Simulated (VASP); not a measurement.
Runs of VASP 6.6.1 on HgPd. The structure is that of space group Fm-3m (No. 225), or close to it. The cells are those of the table. 

| task | cell | gap on the mesh (eV) | pressure (GPa) |
| --- | --- | --- | --- |
| relaxation of cell and atoms | relaxed to 45 GPa from a = 3.635 Å, angles 60.0°, 2 atoms | none | 44.8 |
| single point | a = 3.641 Å, angles 60.0°, 2 atoms | none | 31.6 |
| single point | a = 3.733 Å, angles 60.0°, 2 atoms | none | 16.1 |
| relaxation of cell and atoms | relaxed from a = 3.635 Å, angles 60.0°, 2 atoms | none | 0.1 |
| relaxation of cell and atoms | relaxed to 15 GPa from a = 3.635 Å, angles 60.0°, 2 atoms | none | 14.9 |
| single point | a = 3.888 Å, angles 60.0°, 2 atoms | none | (a) |

Alike in all rows: level PBE; potentials or basis VASP PAW PBE potentials, release 64 (Hg, Pd); no spin polarisation; k mesh 8 × 8 × 8; cutoff (eV) 500; smearing gaussian 0.1 eV.

Fill in the values left out.

(a) 0.6.

Caveats: spin-orbit coupling is left out, which moves the levels of the heavy elements; the cell is relaxed towards a set pressure, so the run minimises the enthalpy, not the energy (at least some runs); the cell stands under pressure (at least some runs).

A k mesh can miss the band edges, and the runs leave out spin-orbit coupling on Hg, Pd.

A gap of «none» marks levels without a gap at the run's occupations.

Wall time of the runs with 2 atoms in the input: PBE single point (3 runs), 20 to 25 s each; PBE cell relaxation (3 runs), 26 to 56 s each. They ran on one MPI rank of Intel Xeon (Emerald Rapids) or Intel Xeon 8481C. Launch command: `mpirun -np 1 vasp_std > vasp.out`. Each time covers all that its run computed. The hosts were shared with other jobs.
